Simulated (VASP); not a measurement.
**AlP: single point with PBE+D3(BJ)**

System: AlP, a slab with vacuum.

```
Al P
1.0
     3.92686    0.00000    0.00000
    -1.96343    3.40076    0.00000
     0.00000    0.00000   32.60710
Al P
2 2
Direct
  0.33333 0.66667 0.45106
  0.33333 0.66667 0.54897
  0.66667 0.33333 0.44055
  0.00000 0.00000 0.55942
```

```json
{
  "Program": "VASP 6.6.1",
  "Task": "single point",
  "Functional": "PBE",
  "Dispersion": "D3(BJ)",
  "Potentials or basis": "VASP PAW PBE potentials, release 64 (Al, P)",
  "Cutoff": "400 eV",
  "k mesh": "9 × 9 × 1",
  "Occupations": "gaussian, width 0.02 eV",
  "Spin": "no spin polarisation",
  "Dipole correction": "yes",
  "Further INCAR settings": "ALGO = Normal; EDIFF = 1e-06; NBANDS = 16; NELMDL = -8"
}
```

```json
{"Largest force": "0.011 eV/Å", "Band gap on the k mesh": "0.89 eV (least direct gap 0.93 eV)", "Dispersion energy per atom": "-0.186 eV"}
```

Forces on the atoms (eV/Å):
```
Al   0.000  0.000 -0.001
Al   0.000  0.000 -0.001
P    0.000  0.000  0.011
P    0.000  0.000 -0.009
```

Levels at points of the mesh, in eV from the valence-band top:
```csv
k point,band 4,band 5,band 6,band 7,band 8,band 9,band 10,band 11,band 12,band 13
"(0.00, 0.00, 0.00)",-0.92,-0.70,-0.70,-0.69,-0.69,1.98,3.06,4.62,4.62,4.71
```

Run time: 86 s on 1 thread of Intel Xeon 8481C, on a shared host, peak memory 0.4 GiB.
